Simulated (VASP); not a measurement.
The system is MnS.

```
CELL_PARAMETERS angstrom
0.00000 2.79695 2.79695
2.79695 0.00000 2.79695
2.79695 2.79695 0.00000
ATOMIC_POSITIONS crystal
Mn 0.00000 0.00000 0.00000
S 0.25000 0.25000 0.25000
```

Base run:

* Program: VASP 6.6.1
* Functional: r2SCAN
* Potentials or basis: VASP PAW PBE potentials, release 64 (Mn_pv, S)
* Cutoff: 550 eV
* k mesh: 7 × 7 × 7
* Occupations: fermi-dirac, width 0.1 eV
* Spin: collinear spin, ferromagnetic start
* Starting moments: [4.5, 0.0] μB

Its results: band gap on the k mesh 0.60 eV (least direct gap 1.25 eV); pressure 2.1 GPa.

Task: The run is repeated on the same cell with these changes: spin from collinear spin, ferromagnetic start to no spin polarisation; further incar settings from ALGO = Normal; EDIFF = 1e-06; NBANDS = 20 to ALGO = Normal; EDIFF = 1e-06; NBANDS = 16. What comes out?

Result: Band gap on the k mesh zero (an odd number of electrons rules out a gap without spin polarisation); pressure -21.5 GPa.

Caveats: the PAW data sets were made with another functional, which shifts forces and pressure a little; an odd mesh through Γ misses points on the zone boundary, where band edges can lie (at least some runs); a cell with one magnetic atom can't hold antiferromagnetic order, which such compounds often take (at least some runs); the cell stands under tension (at least some runs); an odd number of electrons without spin polarisation forces a metal (at least some runs); a magnetic or distorted state may lie lower (at least some runs); semilocal functionals often make such compounds metallic where correlation or magnetic order opens a gap, which also shifts bond lengths (at least some runs).

Of two timed runs behind this (r2SCAN single point; inputs of 2 atoms), the shorter took 84 s of wall time and the longer 4.4 min, on one MPI rank of Intel Xeon (Emerald Rapids) or Intel Xeon 8481C. Launch command: `mpirun -np 1 vasp_std > vasp.out`. The hosts were shared, so the times are rough.
